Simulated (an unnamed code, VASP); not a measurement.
## One calculation of Ag, two programs

```
Ag
1.0
     4.91130    0.00000    0.00000
    -2.45565    4.25331    0.00000
     0.00000    0.00000   21.63907
Ag
9
Direct
  0.33333 0.66667 0.32349
  0.00000 0.00000 0.32349
  0.66667 0.33333 0.32349
  0.33322 0.33322 0.43453
  0.00011 0.66667 0.43453
  0.66667 0.00011 0.43453
  0.33333 0.00000 0.54567
  0.00000 0.33333 0.54567
  0.66667 0.66667 0.54533
```

Alike in both runs: task single point; functional r2SCAN; k mesh 9 × 9 × 1; occupations methfessel-paxton of order 1, width 0.1 eV; no spin polarisation.

|  | VASP | unnamed code |
| --- | --- | --- |
| version | VASP 6.6.1 | unnamed code |
| potentials or method | VASP PAW PBE potentials, release 64 (Ag) | scalar-relativistic, plane waves, PAW |
| plane-wave cutoff (eV) | 440 | 500 |
| valence electrons in the cell | 99 | 171 |

|  | VASP | unnamed code | unnamed code less VASP |
| --- | --- | --- | --- |
| gap on the k mesh at the Fermi level (eV) | none | none | - |
| rms of the force components (eV/Å) | 0.005 | 0.003 | -0.0020 |

VASP's potentials were made for PBE, not for r2SCAN. Atom by atom the forces differ by 0.003 eV/Å (rms over components). A gap of «none» marks a metal or a gap that the smearing closes. With one functional, cell and mesh, what is left measures potentials, basis and numerics. VASP's potentials hold 99 valence electrons a cell and the unnamed code's 171, so a difference there can come from the potentials and not from the codes.

Time and hardware:

|  | VASP | unnamed code |
| --- | --- | --- |
| wall time | not given | 18 s |
| run on | 1 core | 4 threads |
| processor | Intel Xeon 8259CL | Intel Xeon 6975P-C (Granite Rapids) |
| launch command | `mpirun -np 1 vasp_std > vasp.out` | `dft run input.yaml --threads 4 --pin off --max-ram 11264MiB --backend cpu --events-out ev --progress --plain --runs-dir out` |

Each run was timed once on a shared host, so it is rough. A time includes anything else that the run computed. The unnamed code was a development build. These times show the scale of the cost.
